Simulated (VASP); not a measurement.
# PbSe2: single point with PBE

The system is PbSe2.

```
Pb Se
1.0
     0.00000    3.53633    3.53633
     3.53633    0.00000    3.53633
     3.53633    3.53633    0.00000
Pb Se
1 2
Direct
  0.00000 0.00000 0.00000
  0.25000 0.25000 0.25000
  0.75000 0.75000 0.75000
```

```json
{
 "Program": "VASP 6.6.1",
 "Task": "single point",
 "Functional": "PBE",
 "Potentials or basis": "VASP PAW PBE potentials, release 64 (Pb_d, Se)",
 "Cutoff": "500 eV",
 "k mesh": "4 × 4 × 4",
 "Occupations": "fermi-dirac, width 0.02 eV",
 "Spin": "non-collinear spin, zero start, spin-orbit coupling",
 "Starting moments": "[[0.0, 0.0, 0.0], [0.0, 0.0, 0.0], [0.0, 0.0, 0.0]] μB"
}
```

- Pressure: 1.3 GPa
- Net moment: 0.00 μB per cell
- Valence electrons inside the program's atomic spheres: Pb 11.88; Se 3.70

Moments on the atoms (μB; x, y, z):
```
Pb  0.00 0.00 0.00
Se  0.00 0.00 0.00
Se  0.00 0.00 0.00
```

Run time: 89 s on 1 thread of Intel(R) Xeon(R) Processor (Emerald Rapids) (shared host), peak memory 0.39 GiB.

Caveat: the k points lie up to 0.38 Å⁻¹ apart; the structure was generated, so it needn't be the stable form of PbSe2.
